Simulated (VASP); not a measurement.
Set up this calculation in VASP 6.6.1, as the native input.

* Task: single point
* Functional: PBE
* Potentials or basis: VASP PAW PBE potentials, release 64 (B, N)
* Cutoff: 600 eV
* k mesh: 9 × 9 × 6
* Occupations: gaussian, width 0.1 eV
* Spin: no spin polarisation
* Dipole correction: no
* Further INCAR settings: ALGO = Normal; EDIFF = 1e-06; NBANDS = 16

The structure of BN lies in POSCAR:

```
BN
1.0
    2.5540685059      0.0000000000      0.0000000000
   -1.2770342530      2.2118882091      0.0000000000
    0.0000000000      0.0000000000      4.2252956143
B N
2 2
Direct
    0.6666666667      0.3333333333      0.0001284386
    0.3333333333      0.6666666667      0.5001284386
    0.6666666667      0.3333333333      0.3748715614
    0.3333333333      0.6666666667      0.8748715614
```

The input as run:

INCAR

```
SYSTEM = BN
PREC = Accurate ; ENCUT = 600
EDIFF = 1E-6 ; ISMEAR = 0
SIGMA = 0.1 ; LREAL = .FALSE.
LASPH = .TRUE. ; NELM = 120
ALGO = Normal ; ISIF = 2
LWAVE = .FALSE. ; LCHARG = .FALSE.
GGA = PE ; NBANDS = 16
GGA_COMPAT = .FALSE.
```

KPOINTS

```
Automatic mesh
0
G
  9 9 6
  0 0 0
```

Potentials or basis: VASP PAW PBE potentials, release 64 (B, N).

Launch:

```sh
$ cat potpaw_PBE.64/B/POTCAR potpaw_PBE.64/N/POTCAR > POTCAR
$ mpirun -np 1 vasp_std > vasp.out
```

Results of the run:

```json
{
 "Pressure": "0.0 GPa",
 "Largest force": "0.014 eV/Å",
 "Band gap on the k mesh": "5.22 eV (least direct gap 8.23 eV)"
}
```

Wall time 11 s on 1 thread of Intel Xeon 8481C (shared host), peak memory 0.14 GiB.
